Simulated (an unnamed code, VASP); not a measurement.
Two plane-wave programs on Sn2GeO3

INCAR

```
SYSTEM = Sn2GeO3
  PREC = Accurate
  ENCUT = 1340
  EDIFF = 1E-6
  ISMEAR = 0
  SIGMA = 0.1
  LREAL = .FALSE.
  LASPH = .TRUE.
  NELM = 120
  ALGO = Normal
  ISIF = 2
  LWAVE = .FALSE.
  LCHARG = .FALSE.
  GGA = PE
  NBANDS = 72
  GGA_COMPAT = .FALSE.
```

Contents of KPOINTS:

```
regular mesh
0
G
  4 4 1
  0 0 0
```

File POSCAR:

```
Sn2GeO3
1.0
   -3.4978620000      0.0000000000      0.0000000000
    0.0000000000      0.0000000000     -4.1885671000
    0.0000000000    -14.8982452000      0.0000000000
Sn Ge O
4 2 6
Direct
    0.0000000000      0.9929780000      0.0969490000
    0.0000000000      0.9920080000      0.7471690000
    0.5000000000      0.4929780000      0.9030510000
    0.5000000000      0.4920080000      0.2528310000
    0.0000000000      0.0726250000      0.4323470000
    0.5000000000      0.5726250000      0.5676530000
    0.0000000000      0.4929570000      0.1634470000
    0.0000000000      0.4933330000      0.8137810000
    0.0000000000      0.4561460000      0.5007790000
    0.5000000000      0.9933330000      0.1862190000
    0.5000000000      0.9929570000      0.8365530000
    0.5000000000      0.9561460000      0.4992210000
```

Input for the unnamed code:

```yaml
crystal:
  lattice:
    - [-3.497862, 0.0, 0.0]
    - [0.0, 0.0, -4.1885671]
    - [0.0, -14.8982452, 0.0]
  atoms:
    - { symbol: Sn, position: [0.0, 0.992978, 0.096949] }
    - { symbol: Sn, position: [0.0, 0.992008, 0.747169] }
    - { symbol: Sn, position: [0.5, 0.492978, 0.903051] }
    - { symbol: Sn, position: [0.5, 0.492008, 0.252831] }
    - { symbol: Ge, position: [0.0, 0.072625, 0.432347] }
    - { symbol: Ge, position: [0.5, 0.572625, 0.567653] }
    - { symbol: O, position: [0.0, 0.492957, 0.163447] }
    - { symbol: O, position: [0.0, 0.493333, 0.813781] }
    - { symbol: O, position: [0.0, 0.456146, 0.500779] }
    - { symbol: O, position: [0.5, 0.993333, 0.186219] }
    - { symbol: O, position: [0.5, 0.992957, 0.836553] }
    - { symbol: O, position: [0.5, 0.956146, 0.499221] }
basis:
  ecutwfc: 420
kpoints:
  mp_grid: { grid: [4, 4, 1] }
hamiltonian:
  xc: pbe
scf:
  occupations: { method: gaussian, width: 0.1 }
  lower_state_search: "off"
output:
  forces: true
  stress: true
  eigenvalues: true
```

Alike in both runs: task single point; functional PBE; k mesh 4 × 4 × 1; occupations gaussian, width 0.1 eV; no spin polarisation.

```csv
,VASP,unnamed code
version,VASP 6.6.1,unnamed code
potentials or method,"VASP PAW PBE potentials, release 64 (Sn_d, Ge_d, O_h)","scalar-relativistic, plane waves, PAW"
plane-wave cutoff (eV),1340,420
valence electrons in the cell,120,120
```

|  | VASP | unnamed code | unnamed code less VASP |
| --- | --- | --- | --- |
| gap on the k mesh at the Fermi level (eV) | 0.95 | 0.96 | +0.006 |
| least direct gap on the mesh (eV) | 1.75 | 1.77 | +0.022 |
| pressure (GPa) | 0.1 | 0.0 | -0.10 |
| traceless stress, the component that is largest in VASP (GPa) | -0.09 | -0.12 | -0.030 |
| rms of the force components (eV/Å) | 0.025 | 0.004 | -0.0206 |

Atom by atom the forces differ by 0.027 eV/Å (rms over components). The functional is the same, so the differences come from potentials, cutoffs and numerics.

The k mesh is coarse, so the values compare programs but aren't converged.

Run times:

- unnamed code: 2.2 s of wall time on 4 threads of an Intel Xeon Platinum 8488C (Sapphire Rapids), started by `dft run input.yaml --threads 4 --pin off --max-ram 8192MiB --backend cpu --events-out ev --progress --plain --runs-dir out`.

Each run was timed once on a host shared with other jobs, which can slow it. A run may also have computed things that aren't shown. The unnamed code was a development build. These times show the scale of the cost.
